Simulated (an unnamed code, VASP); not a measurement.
## BeSe2 in VASP and in the unnamed code

```
Be Se
1.0
     3.84053   -1.98259   -0.00710
     3.84053    1.98259   -0.00710
    -3.54174    0.00000    6.72636
Be Se
2 4
Direct
  0.85952 0.14048 0.25000
  0.14048 0.85952 0.75000
  0.80132 0.51504 0.02210
  0.48496 0.19868 0.47790
  0.19868 0.48496 0.97790
  0.51504 0.80132 0.52210
```

Alike in both runs: task relaxation of cell and atoms; functional LDA; k mesh 6 × 6 × 4; occupations gaussian, width 0.1 eV; no spin polarisation.

|  | VASP | unnamed code |
| --- | --- | --- |
| version | VASP 6.6.1 | unnamed code |
| potentials or method | VASP PAW LDA potentials, release 64 (Be, Se), cutoff 600 eV | scalar-relativistic, plane waves, PAW |
| valence electrons in the cell | 28 | 68 |

```tsv
	VASP	unnamed code	unnamed code less VASP
gap on the k mesh at the Fermi level, each at its own relaxed structure (eV)	none	none	-
relaxed volume (Å³/atom)	17.78	18.01	+0.228
relaxed length of the cell vector where the two differ most in proportion (Å)	5.229	5.211	-0.0189
```

LDA's correlation is that of Perdew and Zunger in VASP and of Perdew and Wang (1992) in the unnamed code. A gap of «none» marks a metal or a gap that the smearing closes. VASP's potentials hold 28 valence electrons a cell and the unnamed code's 68, so a difference there can come from the potentials and not from the codes.

Run times:

|  | VASP | unnamed code |
| --- | --- | --- |
| wall time | not given | 74 s |
| run on | 1 core | 1 thread |
| processor | Intel Xeon 8259CL | AMD EPYC 9R45 (Zen 5) |
| launch command | `mpirun -np 1 vasp_std > vasp.out` | `dft run input.yaml --threads 1 --pin off --max-ram 2560MiB --backend cpu --events-out ev --progress --plain --runs-dir out` |

Each run was timed once on a shared host, so it is rough. The unnamed code's time covers its whole relaxation, of 20 steps. The unnamed code was a development build.
